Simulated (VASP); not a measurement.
# Zr2Nb3Cu3 in VASP: further runs

Zr2Nb3Cu3 is run at these levels: PBE; tasks: single point.

Program: VASP 6.6.1. These are calculated values, not measurements. Logs are shortened: lines on timing, memory, paths and dates and some standing lists are left out, and cuts for length are marked.

**1. The cell of the first run**

The cell holds a disordered packing, 16 atoms: a = 6.819 Å, b = 6.652 Å, c = 6.490 Å, α = 93.75°, β = 90.95°, γ = 89.10°.

**2. Single point, PBE**

INCAR

```
  PREC = Accurate
  ENCUT = 400
  EDIFF = 1E-6
  ISMEAR = -1
  SIGMA = 0.1034
  LREAL = Auto
  LASPH = True
  NELM = 120
  ALGO = Normal
  ISIF = 2
  LWAVE = False
  LCHARG = False
  GGA = PE
  NBANDS = 110
  ISYM = -1
  GGA_COMPAT = False
```

KPOINTS

```
explicit points
1
Reciprocal
  0.25000000   0.25000000   0.25000000 1
```

POSCAR

```
Zr2Nb3Cu3
1.0
    6.8185840000      0.0521060000     -0.0543080000
    0.0521060000      6.6479630000     -0.2149050000
   -0.0543080000     -0.2149050000      6.4861440000
Nb Cu Zr
6 6 4
Direct
    0.7931044259      0.8523579868      0.2761492665
    0.0700439935      0.5155168668      0.5228764735
    0.8052095704      0.8185122433      0.7299567655
    0.0497686424      0.0558709035      0.0251690021
    0.2778132036      0.7913739343      0.7076120565
    0.7838356338      0.3169912235      0.2228448126
    0.2799718139      0.3632645670      0.8005007414
    0.0843308734      0.0319513693      0.4715696028
    0.6125862712      0.5450583741      0.9216645676
    0.3450129366      0.3194522977      0.1289141682
    0.9874575731      0.6026714395      0.9552774270
    0.5196141256      0.0209023912      0.9946177933
    0.4453271241      0.1437671140      0.5094375174
    0.8438918523      0.2644087274      0.7442137942
    0.3238082516      0.7767051901      0.1930979650
    0.5327434140      0.5583405648      0.4889999988
```

Potentials or basis: VASP PAW PBE potentials, release 64 (Nb_sv, Cu, Zr_sv).

Run with:

```bash
$ cat potpaw_PBE.64/Nb_sv/POTCAR potpaw_PBE.64/Cu/POTCAR potpaw_PBE.64/Zr_sv/POTCAR > POTCAR
$ mpirun -np 1 vasp_std > vasp.out
```

OUTCAR:

```text
PREC = Accurate
   ENCUT = 400
   EDIFF = 1E-6
   ISMEAR = -1
   LREAL = Auto
   LASPH = True
   NELM = 120
   ISIF = 2
   GGA = PE
   ISYM = -1

 ion  position               nearest neighbor table
   1  0.793  0.852  0.276-   8 2.60   4 2.83  12 2.86  11 2.90   3 2.97  16 3.07  15 3.28  13 3.36

   2  0.070  0.516  0.523-   7 2.54   5 2.56  14 2.77  11 2.89   3 2.96   6 2.99  16 3.18  15 3.36

   3  0.805  0.819  0.730-  11 2.43   9 2.65  12 2.88   4 2.92  16 2.92   2 2.96   1 2.97  14 2.98

   4  0.050  0.056  0.025-  14 2.72  10 2.74   6 2.76   1 2.83  15 2.87   8 2.92   3 2.92
   5  0.278  0.791  0.708-   2 2.56   8 2.61  16 2.67  12 2.85  11 2.92  13 3.00  15 3.17  15 3.35

   6  0.784  0.317  0.223-   4 2.76   9 2.78  16 2.85   2 2.99  14 3.14  13 3.26  14 3.44
   7  0.280  0.363  0.801-  10 2.21   2 2.54  13 2.57   9 2.67  11 2.70  16 3.04  14 3.07
   8  0.084  0.032  0.472-  13 2.59   1 2.60   5 2.61  14 2.81  15 2.90   4 2.92
   9  0.613  0.545  0.922-  11 2.59  14 2.64   3 2.65   7 2.67   6 2.78  16 2.86  15 3.00
  10  0.345  0.319  0.129-   7 2.21  12 2.42   4 2.74  13 2.87  16 3.02  15 3.04
  11  0.987  0.603  0.955-   3 2.43   9 2.59   7 2.70  14 2.74   2 2.89   1 2.90   5 2.92  15 2.95

  12  0.520  0.021  0.995-  10 2.42  15 2.55   5 2.85   1 2.86   3 2.88  14 3.28  13 3.33
  13  0.445  0.144  0.509-   7 2.57   8 2.59  16 2.84  10 2.87   5 3.00  14 3.18  15 3.20   6 3.26
                            12 3.33   1 3.36
  14  0.844  0.264  0.744-   9 2.64   4 2.72  11 2.74   2 2.77   8 2.81   3 2.98   7 3.07   6 3.14
                            13 3.18  12 3.28  16 3.35   6 3.44
  15  0.324  0.777  0.193-  12 2.55  16 2.83   4 2.87   8 2.90  11 2.95   9 3.00  10 3.04   5 3.17
                            13 3.20   1 3.28   5 3.35   2 3.36
  16  0.533  0.558  0.489-   5 2.67  15 2.83  13 2.84   6 2.85   9 2.86   3 2.92  10 3.02   7 3.04
                             1 3.07   2 3.18  14 3.35

IMPORTANT INFORMATION: All symmetrisations will be switched off!
NOSYMM: (Re-)initialisation of all symmetry stuff for point group C_1.

----------------------------------------------------------------------------------------

                                     Primitive cell

  volume of cell :     293.6640

  direct lattice vectors                    reciprocal lattice vectors
     6.818584000  0.052106000 -0.054308000     0.146675995 -0.001111120  0.001191292
     0.052106000  6.647963000 -0.214905000    -0.001111120  0.150591719  0.004980243
    -0.054308000 -0.214905000  6.486144000     0.001191292  0.004980243  0.154349792

  length of vectors
     6.818999352  6.651639741  6.489930470     0.146685041  0.150678144  0.154434712

  position of ions in fractional coordinates (direct lattice)
     0.793104426  0.852357987  0.276149266
     0.070043994  0.515516867  0.522876473
     0.805209570  0.818512243  0.729956765
     0.049768642  0.055870904  0.025169002
     0.277813204  0.791373934  0.707612056
     0.783835634  0.316991223  0.222844813
[... 8 lines left out ...]
     0.323808252  0.776705190  0.193097965
     0.532743414  0.558340565  0.488999999

  ion indices of the primitive-cell ions
   primitive index   ion index
                 1           1
                 2           2
                 3           3
                 4           4
                 5           5
                 6           6
[... 8 lines left out ...]
                15          15
                16          16

----------------------------------------------------------------------------------------

 KPOINTS: explicit points

Read explicit list of k-points.

 Found      1 k-points:

 Following reciprocal coordinates:
            Coordinates               Weight
  0.250000  0.250000  0.250000      1.000000
   k-points           NKPTS =      1   k-points in BZ     NKDIM =      1   number of bands    NBANDS=    110
   number of dos      NEDOS =    301   number of ions     NIONS =     16
   total plane-waves  NPLWV =  96768
   dimension x,y,z NGX =    48 NGY =   48 NGZ =   42
   dimension x,y,z NGXF=    96 NGYF=   96 NGZF=   84
   ions per type =               6   6   4
   NGX,Y,Z   is equivalent  to a cutoff of  11.70, 12.00, 10.76 a.u.
   NGXF,Y,Z  is equivalent  to a cutoff of  23.40, 23.99, 21.52 a.u.
 SYSTEM =  unknown system
   PREC   = accura    normal or accurate (medium, high low for compatibility)
   ISTART =      0    job   : 0-new  1-cont  2-samecut
   ICHARG =      2    charge: 1-file 2-atom 10-const
   ISPIN  =      1    spin polarized calculation?
   LNONCOLLINEAR =      F non collinear calculations
   LSORBIT =      F    spin-orbit coupling
   LASPH  =      T    aspherical Exc in radial PAW
   ENCUT  =  400.0 eV  29.40 Ry    5.42 a.u.  11.12 10.85 10.58*2*pi/ulx,y,z
   NELM   =    120;   NELMIN=  2; NELMDL= -5     # of ELM steps
   EDIFF  = 0.1E-05   stopping-criterion for ELM
   LREAL  =      T    real-space projection
   EDIFFG = 0.1E-04   stopping-criterion for IOM
   NSW    =      0    number of steps for IOM
   IBRION =     -1    ionic relax: 0-MD 1-quasi-New 2-CG
   NFREE  =      0    steps in history (QN), initial steepest desc. (CG)
   ISIF   =      2    stress and relaxation
   ISYM   =     -1    0-nonsym 1-usesym 2-fastsym
   POTIM  = 0.5000    time-step for ionic-motion
   TEBEG  =    0.0;   TEEND  =   0.0 temperature during run
   PSTRESS=    0.0 pullay stress
   NELECT =     192.0000    total number of electrons
   NUPDOWN=      -1.0000    fix difference up-down
   EMIN   =  10.00;   EMAX   =-10.00  energy-range for DOS
   EFERMI =   0.00;   METHOD = LEGACY
   ISMEAR =    -1;   SIGMA  =   0.10  broadening in eV -4-tet -1-fermi 0-gaus
   EFERMI_NEDOS =   21; number of points for ismear=-14 and -15
   IALGO  =     38    algorithm
   IMIX   =      4    mixing-type and parameters
     AMIX     =   0.40;   BMIX     =  1.00
     AMIX_MAG =   1.60;   BMIX_MAG =  1.00
  volume/ion in A,a.u.               =      18.35       123.86
  Fermi-wavevector in a.u.,A,eV,Ry     =   1.420883  2.685080 27.468919  2.018909
  Thomas-Fermi vector in A             =   2.541751
   LORBIT       =      0    0 simple, 1 ext, 2 COOP (PROOUT), +10 PAW based schemes
   GGA     = PE    functional components
   LHFCALC =     F    Hartree Fock is set to
   AEXX    =    0.0000 exact exchange contribution
   IVDW    =     0    specifies the selected vdW correction
   LEPSILON=     F    determine dielectric tensor
   LRPA    =     F    only Hartree local field effects (RPA)
 non-spin polarized calculation
  energy-cutoff  :      400.00
  volume of cell :      293.66
 maximum number of plane-waves:      5343
 NGX is ok and might be reduce to    48

 number of electron     192.0000006 magnetization

 Free energy of the ion-electron system (eV)
  ---------------------------------------------------
  ext. energy  EPLUGINS =         0.00000000
  ---------------------------------------------------
  free energy    TOTEN  =      -113.18791774 eV

  energy without entropy =     -112.63001324  energy(sigma->0) =     -112.90896549

 E-fermi :   8.6273     XC(G=0): -11.6464

 val. band max:        8.3536202152   @ k =   0.2500   0.2500   0.2500
 cond. band min:       8.6278143729   @ k =   0.2500   0.2500   0.2500
 fundamental gap:      0.2741941577
 Fermi energy:         8.6272639447

 k-point     1 :       0.2500    0.2500    0.2500
  band No.  band energies     occupation
      1     -46.2898      2.00000
      2     -46.1949      2.00000
      3     -46.1092      2.00000
      4     -46.0737      2.00000
      5     -45.9243      2.00000
      6     -45.7724      2.00000
[... 100 lines left out ...]
    107      10.2628      0.00000
    108      10.2962      0.00000
 [bands above 108 left out]

------------------------ aborting loop because EDIFF is reached ----------------------------------------

  FORCE on cell =-STRESS in cart. coord.  units (eV):
  Direction    XX          YY          ZZ          XY          YZ          ZX
  --------------------------------------------------------------------------------------
  -------------------------------------------------------------------------------------
  Total       -9.0142441     -6.3768754     -7.9366773      0.3670987     -3.9983324      1.6216606
  in kB      -49.1800732    -34.7910699    -43.3010652      2.0028236    -21.8141727      8.8474846
  external PRESSURE =     -42.4240694 kB  Pullay stress =       0.0000000 kB

 VOLUME and BASIS-vectors are now :
 -----------------------------------------------------------------------------
  energy-cutoff  :      400.00
  volume of cell :      293.66
      direct lattice vectors                 reciprocal lattice vectors
     6.818584000  0.052106000 -0.054308000     0.146675995 -0.001111120  0.001191292
     0.052106000  6.647963000 -0.214905000    -0.001111120  0.150591719  0.004980243
    -0.054308000 -0.214905000  6.486144000     0.001191292  0.004980243  0.154349792

 POSITION                                       TOTAL-FORCE (eV/Angst)
 -----------------------------------------------------------------------------------
      5.43726      5.64842      1.56490         0.421704     -0.114922      0.095208
      0.47607      3.31842      3.27686        -0.522421      0.557034     -1.871379
      5.49340      5.32652      4.51497        -0.582428      1.345591     -1.398410
      0.34090      0.36861      0.14854         0.477049     -0.707985      0.287638
      1.89710      5.12343      4.40452        -0.745364      0.919709      0.624327
      5.34906      2.10030      1.33471         0.189747     -0.153273      0.421200
[... 8 lines left out ...]
      2.23790      5.13888      1.06796        -1.265607     -0.814099     -0.175454
      3.63509      3.63450      3.02280         1.575951     -0.738387     -0.149950
 -----------------------------------------------------------------------------------
    total drift:                                0.000822     -0.002001      0.001514

  FREE ENERGIE OF THE ION-ELECTRON SYSTEM (eV)
  ---------------------------------------------------
  free  energy   TOTEN  =      -113.1879177353 eV

  energy  without entropy=     -112.6300132427  energy(sigma->0) =     -112.90896549
```

It used 85 s of CPU time on 1 thread of Intel Xeon 8259CL, with other jobs on the host.

Results:

| Item | Value |
| --- | --- |
| Free energy | -113.1879 eV |
| Pressure | -4.2 GPa |
| Largest force | 2.399 eV/Å |

Forces in eV/Å, atoms in the order of the input:
```
Nb   0.422 -0.115  0.095
Nb  -0.522  0.557 -1.871
Nb  -0.582  1.346 -1.398
Nb   0.477 -0.708  0.288
Nb  -0.745  0.920  0.624
Nb   0.190 -0.153  0.421
Cu  -0.356  0.216 -0.538
Cu  -0.908  0.341  0.045
Cu  -0.729  0.424  1.025
Cu   0.533  0.552  2.273
Cu   0.696 -0.802  1.540
Cu   0.811  0.601 -0.529
Zr   1.103 -1.252 -0.492
Zr  -0.698 -0.374 -1.159
Zr  -1.266 -0.814 -0.175
Zr   1.576 -0.738 -0.150
```

Stress tensor (GPa, compression positive):
```
-4.92  0.20  0.88
 0.20 -3.48 -2.18
 0.88 -2.18 -4.33
```

Levels at points of the mesh, in eV from the Fermi level:
| k point | band 91 | band 92 | band 93 | band 94 | band 95 | band 96 | band 97 | band 98 | band 99 | band 100 |
| --- | --- | --- | --- | --- | --- | --- | --- | --- | --- | --- |
| (0.25, 0.25, 0.25) | -0.67 | -0.60 | -0.49 | -0.31 | -0.27 | 0.00 | 0.05 | 0.16 | 0.31 | 0.37 |

Caveat: the atoms stand as in a frame of molecular dynamics.

**3. Single point, PBE**

INCAR

```
PREC = Accurate
ENCUT = 400
EDIFF = 1E-6
ISMEAR = -1
SIGMA = 0.05
LREAL = Auto
LASPH = True
NELM = 120
ALGO = Normal
ISIF = 2
LWAVE = False
LCHARG = True
GGA = PE
LELF = True
LVHAR = True
ISYM = -1
NBANDS = 110
GGA_COMPAT = False
```

KPOINTS is that of step 2.

POSCAR

```
Zr2Nb3Cu3
1.0
    6.8185840000      0.0521060000     -0.0543080000
    0.0521060000      6.6479630000     -0.2149050000
   -0.0543080000     -0.2149050000      6.4861440000
Nb Cu Zr
6 6 4
Direct
    0.8101597454      0.8301221418      0.2810565961
    0.0564818027      0.5326071470      0.4624538636
    0.8129630371      0.8486650808      0.7214830207
    0.0582012833      0.0460426704      0.0267076395
    0.2592360257      0.8118435201      0.7119491676
    0.8056252070      0.3194394930      0.2095429947
    0.2762224553      0.3247743885      0.7734718392
    0.0849914710      0.0978681011      0.4636517569
    0.6013684570      0.6130012293      0.9484860569
    0.3172907223      0.3397410854      0.1891064217
    0.9870847991      0.5914248820      0.9569566703
    0.5348572544      0.0339204682      0.9810999734
    0.4741605000      0.1072698546      0.4824998545
    0.8436787808      0.2881510585      0.7163039566
    0.2934815686      0.7532586097      0.1906168655
    0.5598415740      0.5484229082      0.4956529953
```

Potentials or basis: VASP PAW PBE potentials, release 64 (Nb_sv, Cu, Zr_sv).

Run with:

```bash
$ cat potpaw_PBE.64/Nb_sv/POTCAR potpaw_PBE.64/Cu/POTCAR potpaw_PBE.64/Zr_sv/POTCAR > POTCAR
$ mpirun -np 1 vasp_std > vasp.out
```

It used 85 s of CPU time on 1 thread of Intel Xeon 8259CL, on a shared host.

Results (log left out):

| Property | Result |
| --- | --- |
| Free energy | -114.9016 eV |
| Pressure | -6.4 GPa |
| Largest force | 0.984 eV/Å |

Forces on the atoms (eV/Å):
```
Nb   0.451  0.666  0.060
Nb   0.053  0.002  0.517
Nb  -0.008  0.127 -0.516
Nb  -0.481 -0.278 -0.189
Nb  -0.619  0.028 -0.239
Nb  -0.048  0.351  0.150
Cu  -0.189  0.283  0.165
Cu   0.053 -0.352 -0.203
Cu   0.050 -0.413  0.265
Cu   0.182 -0.125 -0.350
Cu   0.364 -0.019  0.607
Cu  -0.031  0.077  0.213
Zr   0.633 -0.166 -0.196
Zr  -0.726 -0.648  0.142
Zr   0.606  0.195 -0.020
Zr  -0.290  0.270 -0.407
```

Stress tensor (GPa, compression positive):
```
-6.09  0.60 -1.28
 0.60 -5.37 -0.80
-1.28 -0.80 -7.78
```

Levels at points of the mesh, in eV from the Fermi level:
```tsv
k point	band 93	band 94	band 95	band 96	band 97	band 98	band 99	band 100
(0.25, 0.25, 0.25)	-0.53	-0.28	-0.23	-0.09	0.09	0.19	0.34	0.43
```

Caveat: the atoms stand as in a frame of molecular dynamics.
